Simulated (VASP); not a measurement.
# Zr3W (C2/m) in VASP: a series of runs

Zr3W is run at these levels: PBE; tasks: single point.

All numbers are computed with VASP 6.6.1; they aren't measurements. Logs are shortened: lines on timing, memory, paths and dates and some standing lists are left out, and cuts for length are marked.

**1. The cell of the first run**

Symmetry: C2/m, No. 12, monoclinic system. Conventional cell: a = 5.906 Å, b = 9.710 Å, c = 3.015 Å, α = 90.00°, β = 109.02°, γ = 90.00°. Within 3.9 Å of Zr (site symmetry 2/m) lie 4 W at 2.95 to 3.46 Å and 10 Zr at 2.98 to 3.43 Å. Zr (site symmetry -1) has 10 Zr at 2.95 to 3.46 Å and 4 W at 2.98 to 3.43 Å within 3.9 Å. W (site symmetry 2/m) has 12 Zr at 2.95 to 3.46 Å and 2 W at 3.01 Å within 3.9 Å.

The cell was generated, and may not be a known phase.

**2. Single point, PBE**

INCAR reads:

```
SYSTEM = Zr3W
  ALGO = Normal
  EDIFF = 1E-6
  ENCUT = 500
  GGA = PE
  GGA_COMPAT = .FALSE.
  ISIF = 2
  ISMEAR = 0
  LASPH = .TRUE.
  LCHARG = .FALSE.
  LREAL = .FALSE.
  LWAVE = .FALSE.
  NBANDS = 33
  NELM = 120
  PREC = Accurate
  SIGMA = 0.2
```

KPOINTS reads:

```
k-points
0
G
  4 4 6
  0 0 0
```

POSCAR reads:

```
Zr3W
1.0
    2.9425820068     -4.8547834082      0.2499175983
    2.9425820068      4.8547834082      0.2499175983
   -1.2202078615      0.0000000000      2.7566828928
Zr W
3 1
Direct
    0.5000000000      0.5000000000      0.0000000000
    0.0000000000      0.5000000000      0.5000000000
    0.5000000000      0.0000000000      0.5000000000
    0.0000000000      0.0000000000      0.0000000000
```

Potentials or basis: VASP PAW PBE potentials, release 64 (Zr_sv, W_sv).

The run is started by

```console
$ cat potpaw_PBE.64/Zr_sv/POTCAR potpaw_PBE.64/W_sv/POTCAR > POTCAR
$ mpirun -np 1 vasp_std > vasp.out
```

OUTCAR:

```text
SYSTEM = Zr3W
   EDIFF = 1E-6
   ENCUT = 500
   GGA = PE
   ISIF = 2
   ISMEAR = 0
   LASPH = .TRUE.
   LREAL = .FALSE.
   NELM = 120
   PREC = Accurate

 ion  position               nearest neighbor table
   1  0.500  0.500  0.000-   4 2.95   4 2.95   2 2.98   3 2.98   2 2.98   3 2.98   2 3.43   2 3.43
                             3 3.43   3 3.43   4 3.46   4 3.46
   2  0.000  0.500  0.500-   3 2.95   3 2.95   4 2.98   4 2.98   1 2.98   1 2.98   1 3.43   1 3.43
                             4 3.43   4 3.43   3 3.46   3 3.46
   3  0.500  0.000  0.500-   2 2.95   2 2.95   4 2.98   1 2.98   4 2.98   1 2.98   1 3.43   4 3.43
                             4 3.43   1 3.43   2 3.46   2 3.46
   4  0.000  0.000  0.000-   1 2.95   1 2.95   3 2.98   2 2.98   3 2.98   2 2.98   2 3.43   3 3.43
                             3 3.43   2 3.43   1 3.46   1 3.46

  LATTYP: Found a base centered monoclinic cell.
 ALAT       =     5.9063517243
 B/A-ratio  =     1.6439195073
 C/A-ratio  =     0.5104107568
 COS(beta)  =    -0.3259206081

  Lattice vectors:

 A1 = (   2.9425820068,  -4.8547834082,   0.2499175983)
 A2 = (   2.9425820068,   4.8547834082,   0.2499175983)
 A3 = (  -1.2202078615,   0.0000000000,   2.7566828928)

Analysis of symmetry for initial positions (statically):
=====================================================================
 Subroutine PRICEL returns:
 Original cell was already a primitive cell.

 Routine SETGRP: Setting up the symmetry group for a
 base centered monoclinic supercell.

 Subroutine GETGRP returns: Found  4 space group operations
 (whereof  4 operations were pure point group operations)
 out of a pool of  4 trial point group operations.

The static configuration has the point symmetry C_2h.

Analysis of symmetry for dynamics (positions and initial velocities):
=====================================================================
 Subroutine PRICEL returns:
 Original cell was already a primitive cell.

 Routine SETGRP: Setting up the symmetry group for a
 base centered monoclinic supercell.

 Subroutine GETGRP returns: Found  4 space group operations
 (whereof  4 operations were pure point group operations)
 out of a pool of  4 trial point group operations.

The dynamic configuration has the point symmetry C_2h.

 Subroutine INISYM returns: Found  4 space group operations
 (whereof  4 operations are pure point group operations),
 and found     1 'primitive' translations

----------------------------------------------------------------------------------------

                                     Primitive cell

  volume of cell :      81.7227

  direct lattice vectors                    reciprocal lattice vectors
     2.942582007 -4.854783408  0.249917598     0.163762363 -0.102991206  0.072487163
     2.942582007  4.854783408  0.249917598     0.163762363  0.102991206  0.072487163
    -1.220207862  0.000000000  2.756682893    -0.029693003  0.000000000  0.349611617

  length of vectors
     5.682443982  5.682443982  3.014665454     0.206590631  0.206590631  0.350870286

  position of ions in fractional coordinates (direct lattice)
     0.500000000  0.500000000  0.000000000
     1.000000000  0.500000000  0.500000000
     0.500000000  1.000000000  0.500000000
     0.000000000  0.000000000  0.000000000

  ion indices of the primitive-cell ions
   primitive index   ion index
                 1           1
                 2           2
                 3           3
                 4           4

----------------------------------------------------------------------------------------

 KPOINTS: k-points

Automatic generation of k-mesh.
 Grid dimensions read from file:
 generate k-points for:    4    4    6

 Generating k-lattice:

  Cartesian coordinates                     Fractional coordinates (reciprocal lattice)
     0.040940591 -0.025747802  0.018121791     0.250000000 -0.000000000  0.000000000
     0.040940591  0.025747802  0.018121791    -0.000000000  0.250000000  0.000000000
    -0.004948834  0.000000000  0.058268603     0.000000000  0.000000000  0.166666667

  Length of vectors
     0.051647658  0.051647658  0.058478381

  Shift w.r.t. Gamma in fractional coordinates (k-lattice)
     0.000000000  0.000000000  0.000000000

 Subroutine IBZKPT returns following result:
 ===========================================

 Found     34 irreducible k-points:

 Following reciprocal coordinates:
            Coordinates               Weight
  0.000000  0.000000  0.000000      1.000000
  0.250000 -0.000000  0.000000      4.000000
  0.500000 -0.000000  0.000000      2.000000
  0.250000  0.250000  0.000000      2.000000
  0.500000  0.250000  0.000000      4.000000
 -0.250000  0.250000  0.000000      2.000000
[... 16 lines left out ...]
  0.500000  0.250000  0.333333      4.000000
 -0.250000  0.250000  0.333333      4.000000
 [... further k-points ...]
   k-points           NKPTS =     34   k-points in BZ     NKDIM =     34   number of bands    NBANDS=     33
   number of dos      NEDOS =    301   number of ions     NIONS =      4
   total plane-waves  NPLWV =  42336
   dimension x,y,z NGX =    42 NGY =   42 NGZ =   24
   dimension x,y,z NGXF=    84 NGYF=   84 NGZF=   48
   ions per type =               3   1
   NGX,Y,Z   is equivalent  to a cutoff of  12.29, 12.29, 13.23 a.u.
   NGXF,Y,Z  is equivalent  to a cutoff of  24.58, 24.58, 26.47 a.u.
 SYSTEM =  Zr3W
   PREC   = accura    normal or accurate (medium, high low for compatibility)
   ISTART =      0    job   : 0-new  1-cont  2-samecut
   ICHARG =      2    charge: 1-file 2-atom 10-const
   ISPIN  =      1    spin polarized calculation?
   LNONCOLLINEAR =      F non collinear calculations
   LSORBIT =      F    spin-orbit coupling
   LASPH  =      T    aspherical Exc in radial PAW
   ENCUT  =  500.0 eV  36.75 Ry    6.06 a.u.  10.36 10.36  5.50*2*pi/ulx,y,z
   NELM   =    120;   NELMIN=  2; NELMDL= -5     # of ELM steps
   EDIFF  = 0.1E-05   stopping-criterion for ELM
   LREAL  =      F    real-space projection
   EDIFFG = 0.1E-04   stopping-criterion for IOM
   NSW    =      0    number of steps for IOM
   IBRION =     -1    ionic relax: 0-MD 1-quasi-New 2-CG
   NFREE  =      0    steps in history (QN), initial steepest desc. (CG)
   ISIF   =      2    stress and relaxation
   ISYM   =      2    0-nonsym 1-usesym 2-fastsym
   POTIM  = 0.5000    time-step for ionic-motion
   TEBEG  =    0.0;   TEEND  =   0.0 temperature during run
   PSTRESS=    0.0 pullay stress
   NELECT =      50.0000    total number of electrons
   NUPDOWN=      -1.0000    fix difference up-down
   EMIN   =  10.00;   EMAX   =-10.00  energy-range for DOS
   EFERMI =   0.00;   METHOD = LEGACY
   ISMEAR =     0;   SIGMA  =   0.20  broadening in eV -4-tet -1-fermi 0-gaus
   EFERMI_NEDOS =   21; number of points for ismear=-14 and -15
   IALGO  =     38    algorithm
   IMIX   =      4    mixing-type and parameters
     AMIX     =   0.40;   BMIX     =  1.00
     AMIX_MAG =   1.60;   BMIX_MAG =  1.00
  volume/ion in A,a.u.               =      20.43       137.87
  Fermi-wavevector in a.u.,A,eV,Ry     =   1.389795  2.626331 26.280050  1.931529
  Thomas-Fermi vector in A             =   2.513791
   LORBIT       =      0    0 simple, 1 ext, 2 COOP (PROOUT), +10 PAW based schemes
   GGA     = PE    functional components
   LHFCALC =     F    Hartree Fock is set to
   AEXX    =    0.0000 exact exchange contribution
   IVDW    =     0    specifies the selected vdW correction
   LEPSILON=     F    determine dielectric tensor
   LRPA    =     F    only Hartree local field effects (RPA)
 non-spin polarized calculation
 Gauss-broadening in eV      SIGMA  =   0.20
  energy-cutoff  :      500.00
  volume of cell :       81.72
 maximum number of plane-waves:      2104
 NGX is ok and might be reduce to    42
   NGX = 21   NGY = 21   NGZ = 11

 number of electron      50.0000000 magnetization

 Free energy of the ion-electron system (eV)
  ---------------------------------------------------
  ext. energy  EPLUGINS =         0.00000000
  ---------------------------------------------------
  free energy    TOTEN  =       -37.79741832 eV

  energy without entropy =      -37.68064500  energy(sigma->0) =      -37.73903166

 E-fermi :   9.5168     XC(G=0): -11.8218

 val. band max:        9.5122933586   @ k =  -0.2500   0.5000   0.1667
 cond. band min:       9.5183722574   @ k =   0.5000   0.5000   0.0000
 fundamental gap:      0.0060788988
 Fermi energy:         9.5167712635

 k-point     1 :       0.0000    0.0000    0.0000
  band No.  band energies     occupation
      1     -63.9069      2.00000
      2     -38.7445      2.00000
      3     -38.5534      2.00000
      4     -38.5384      2.00000
      5     -28.0878      2.00000
      6     -28.0844      2.00000
[... 25 lines left out ...]
     32      13.3517      0.00000
     33      13.3899      0.00000

 k-point     2 :       0.2500   -0.0000    0.0000
  band No.  band energies     occupation
      1     -63.9068      2.00000
      2     -38.7200      2.00000
      3     -38.5697      2.00000
      4     -38.5484      2.00000
      5     -28.0844      2.00000
      6     -28.0815      2.00000
[... 25 lines left out ...]
     32      13.1043      0.00000
     33      13.2876      0.00000

 k-point     3 :       0.5000   -0.0000    0.0000
  band No.  band energies     occupation
      1     -63.9068      2.00000
      2     -38.6810      2.00000
      3     -38.6091      2.00000
      4     -38.5500      2.00000
      5     -28.0822      2.00000
      6     -28.0773      2.00000
[... 25 lines left out ...]
     32      12.8638      0.00000
     33      12.9832      0.00000

 k-point     4 :       0.2500    0.2500    0.0000
  band No.  band energies     occupation
      1     -63.9068      2.00000
      2     -38.6808      2.00000
      3     -38.6094      2.00000
      4     -38.5498      2.00000
      5     -28.0799      2.00000
      6     -28.0797      2.00000
[... 673 lines left out ...]
     32      13.0009      0.00000
     33      13.5511      0.00000

 k-point    23 :       0.5000    0.2500    0.3333
  band No.  band energies     occupation
      1     -63.8945      2.00000
      2     -38.5970      2.00000
      3     -38.5476      2.00000
      4     -38.4782      2.00000
      5     -28.1494      2.00000
      6     -28.0563      2.00000
[... 25 lines left out ...]
     32      13.3935      0.00000
     33      13.6755      0.00000

 k-point    24 :      -0.2500    0.2500    0.3333
  band No.  band energies     occupation
      1     -63.8945      2.00000
      2     -38.6125      2.00000
      3     -38.5470      2.00000
      4     -38.4624      2.00000
      5     -28.1498      2.00000
      6     -28.0588      2.00000
[... 25 lines left out ...]
     32      13.1523      0.00000
     33      13.7477      0.00000

 [... further k-points ...]
[... 5 lines left out ...]
  --------------------------------------------------------------------------------------
  -------------------------------------------------------------------------------------
  Total        0.1188419      0.1546689      0.0958748      0.0000000      0.0000000      0.0181048
  in kB        2.3299017      3.0322919      1.8796310      0.0000000      0.0000000      0.3549449
  external PRESSURE =       2.4139415 kB  Pullay stress =       0.0000000 kB

 VOLUME and BASIS-vectors are now :
 -----------------------------------------------------------------------------
  energy-cutoff  :      500.00
  volume of cell :       81.72
      direct lattice vectors                 reciprocal lattice vectors
     2.942582007 -4.854783408  0.249917598     0.163762363 -0.102991206  0.072487163
     2.942582007  4.854783408  0.249917598     0.163762363  0.102991206  0.072487163
    -1.220207862  0.000000000  2.756682893    -0.029693003  0.000000000  0.349611617

 POSITION                                       TOTAL-FORCE (eV/Angst)
 -----------------------------------------------------------------------------------
      2.94258      0.00000      0.24992         0.000000     -0.000000     -0.000000
      0.86119      2.42739      1.50330        -0.000000     -0.000000     -0.000000
      0.86119     -2.42739      1.50330         0.000000      0.000000     -0.000000
      0.00000      0.00000      0.00000         0.000000      0.000000      0.000000
 -----------------------------------------------------------------------------------
    total drift:                               -0.000000     -0.000000      0.000000

  FREE ENERGIE OF THE ION-ELECTRON SYSTEM (eV)
  ---------------------------------------------------
  free  energy   TOTEN  =       -37.7974183195 eV

  energy  without entropy=      -37.6806450043  energy(sigma->0) =      -37.73903166
```

It took 89 s on 1 thread of Intel Xeon 8259CL, shared host; peak memory 0.24 GiB.

What came out:

| Item | Value |
| --- | --- |
| Free energy | -37.7974 eV |
| Pressure | 0.2 GPa |
| Band gap on the k mesh | zero (bands 25 and 26 overlap by 1.76 eV) |

Stress tensor (GPa, compression positive):
```
0.23 0.00 0.04
0.00 0.30 0.00
0.04 0.00 0.19
```

Caveat: the k points lie up to 0.37 Å⁻¹ apart, too coarse for converged energies and pressures of a metal; spin-orbit coupling is left out, which moves the levels of the heavy elements.

**3. Single point, PBE**

INCAR reads:

```
PREC = Accurate
ENCUT = 500
EDIFF = 1E-6
ISMEAR = 0
SIGMA = 0.1
LREAL = False
LASPH = True
NELM = 120
ALGO = Normal
ISIF = 2
LWAVE = False
LCHARG = False
GGA = PE
NBANDS = 33
GGA_COMPAT = False
```

KPOINTS reads:

```
Automatic mesh
0
Gamma
  4 4 6
```

POSCAR reads:

```
Zr3W
1.0
    2.9531758621     -4.8547834082      0.0000000000
    2.9531758621      4.8547834082      0.0000000000
   -0.9825415977      0.0000000000      2.8500561057
Zr W
3 1
Direct
    0.5000000000      0.5000000000      0.0000000000
    0.0000000000      0.5000000000      0.5000000000
    0.5000000000      0.0000000000      0.5000000000
    0.0000000000      0.0000000000      0.0000000000
```

Potentials or basis: VASP PAW PBE potentials, release 64 (Zr_sv, W_sv).

The run is started by

```console
$ cat potpaw_PBE.64/Zr_sv/POTCAR potpaw_PBE.64/W_sv/POTCAR > POTCAR
$ mpirun -np 1 vasp_std > vasp.out
```

Wall time 93 s (1 thread of Intel Xeon 8259CL, shared host); peak memory 0.24 GiB.

It converged, with:

* Free energy: -37.7547 eV
* Pressure: 0.1 GPa
* Band gap on the k mesh: zero (bands 25 and 26 overlap by 1.78 eV)

Stress tensor (GPa, compression positive):
```
-0.40  0.00 -0.04
 0.00  0.25  0.00
-0.04  0.00  0.57
```

Levels at points of the mesh, in eV from the Fermi level:
| k point | band 21 | band 22 | band 23 | band 24 | band 25 | band 26 | band 27 | band 28 | band 29 | band 30 |
| --- | --- | --- | --- | --- | --- | --- | --- | --- | --- | --- |
| (0.00, 0.00, 0.00) | -1.45 | -1.08 | -0.99 | 0.68 | 0.76 | 1.06 | 1.74 | 1.75 | 2.31 | 2.64 |
| (0.50, 0.00, 0.00) | -1.16 | -0.90 | -0.66 | -0.40 | -0.02 | 0.08 | 0.27 | 0.50 | 1.98 | 2.26 |
| (0.50, 0.50, 0.00) | -1.21 | -0.93 | -0.70 | -0.49 | -0.05 | 0.00 | 0.25 | 0.47 | 1.99 | 2.37 |
| (0.00, 0.00, 0.50) | -1.60 | -1.36 | -1.13 | -0.89 | -0.52 | -0.17 | 0.79 | 1.44 | 1.53 | 2.42 |
| (0.50, 0.00, 0.50) | -1.63 | -1.41 | -1.10 | -0.87 | -0.48 | -0.11 | 0.87 | 1.52 | 1.53 | 2.39 |
| (0.50, 0.50, 0.50) | -3.18 | -1.34 | -1.31 | -0.89 | 1.35 | 1.91 | 2.01 | 3.20 | 3.22 | 3.81 |

Caveat: the k points lie up to 0.37 Å⁻¹ apart, too coarse for converged energies and pressures of a metal; spin-orbit coupling is left out, which moves the levels of the heavy elements.

The gap in the log of VASP goes by the Fermi energy; the results here count the filled bands.